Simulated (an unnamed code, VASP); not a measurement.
## AgCl: VASP beside the unnamed code

```xyz
4
Lattice="3.9167 0.0000 0.1936 0.0000 3.9212 0.0000 -0.2730 0.0000 5.5375" Properties=species:S:1:pos:R:3 pbc="T T T"
Ag    0.9111    0.9803    1.4328
Ag    2.7325    2.9409    4.2984
Cl    2.8694    2.9409    1.5296
Cl    0.7743    0.9803    4.2016
```

Alike in both runs: task single point; functional LDA; k mesh 6 × 6 × 6; no spin polarisation.

|  | VASP | unnamed code |
| --- | --- | --- |
| version | VASP 6.6.1 | unnamed code |
| potentials or method | VASP PAW LDA potentials, release 64 (Ag, Cl) | plane waves, PAW |
| plane-wave cutoff (eV) | 520 | 420 |
| occupations | gaussian, width 0.01 eV | fixed |
| valence electrons in the cell | 36 | 52 |

|  | VASP | unnamed code | unnamed code less VASP |
| --- | --- | --- | --- |
| gap on the k mesh at the Fermi level (eV) | 0.64 | 0.61 | -0.027 |
| pressure (GPa) | -5.6 | -5.5 | +0.01 |

LDA's correlation is that of Perdew and Zunger in VASP and of Perdew and Wang (1992) in the unnamed code. VASP's potentials hold 36 valence electrons a cell and the unnamed code's 52, so a difference there can come from the potentials and not from the codes.

Run times:

|  | VASP | unnamed code |
| --- | --- | --- |
| wall time | not given | 2.8 s |
| run on | 1 core | 2 threads |
| processor | Intel Xeon 6975P-C (Granite Rapids) | Intel Xeon 6975P-C (Granite Rapids) |
| launch command | `mpirun -np 1 vasp_std > vasp.out` | `dft run input.yaml --threads 2 --pin off --max-ram 2211MiB --backend cpu --events-out ev --progress --plain --runs-dir out` |

Each time is that of a single run on a shared host, so it is rough. A run may also have computed things that aren't shown. The unnamed code was a development build.
